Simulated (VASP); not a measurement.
**Ra2BrN: relaxation of shape and atoms at fixed volume with PBE**

Ra2BrN:

```xyz
4
Lattice="2.1409 1.2360 8.2406 -2.1409 1.2360 8.2406 0.0000 -2.4721 8.2406" Properties=species:S:1:pos:R:3 pbc="T T T"
Ra    0.0000    0.0000    5.6490
Ra    0.0000    0.0000   19.0728
Br    0.0000    0.0000    0.0000
N     0.0000    0.0000   12.3609
```

- Program: VASP 6.6.1
- Task: relaxation of shape and atoms at fixed volume
- Functional: PBE
- Potentials or basis: VASP PAW PBE potentials, release 64 (Ra_sv, Br, N)
- Cutoff: 600 eV
- k mesh: 10 × 10 × 10
- Occupations: gaussian, width 0.05 eV
- Spin: no spin polarisation
- Dipole correction: no
- Further INCAR settings: ALGO = Normal; EDIFF = 1e-06; IBRION = 2; EDIFFG = -0.01; NSW = 60; ISIF = 4

```
Pressure after relaxing      : 0.0 GPa
Largest force after relaxing : 0.007 eV/Å
Band gap on the k mesh       : 0.64 eV (least direct gap 1.09 eV)
```

Forces in eV/Å, atoms in the order of the input:
```
Ra   0.000  0.000  0.007
Ra   0.000  0.000 -0.007
Br   0.000  0.000  0.000
N    0.000  0.000  0.000
```

Final structure:
```xyz
4
Lattice="2.1409 1.2360 8.2406 -2.1409 1.2360 8.2406 0.0000 -2.4721 8.2406" Properties=species:S:1:pos:R:3 pbc="T T T"
Ra    0.0000    0.0000    5.6490
Ra    0.0000    0.0000   19.0728
Br    0.0000    0.0000    0.0000
N     0.0000    0.0000   12.3609
```

Levels at points of the mesh, in eV from the valence-band top:
```csv
k point,band 13,band 14,band 15,band 16,band 17,band 18,band 19,band 20
"(0.00, 0.00, 0.00)",-3.19,-1.35,-0.71,-0.71,0.64,2.68,3.16,3.43
"(0.50, 0.00, 0.00)",-3.43,-1.20,-0.40,-0.14,1.53,2.63,3.60,4.32
"(0.50, 0.50, 0.00)",-3.47,-0.88,-0.32,0.00,1.09,3.18,3.59,4.06
"(0.50, 0.50, 0.50)",-3.18,-1.69,-0.76,-0.76,2.04,2.43,2.76,3.69
```

It took 32 min on 1 thread of Intel(R) Xeon(R) Platinum 8259CL CPU @ 2.50GHz (Skylake/Cascade Lake) (shared host), peak memory 1 GiB.

Caveat: the relaxation stopped at its first step, so nothing moved; spin-orbit coupling is left out, which moves the levels of the heavy elements. A k mesh can miss the band edges.
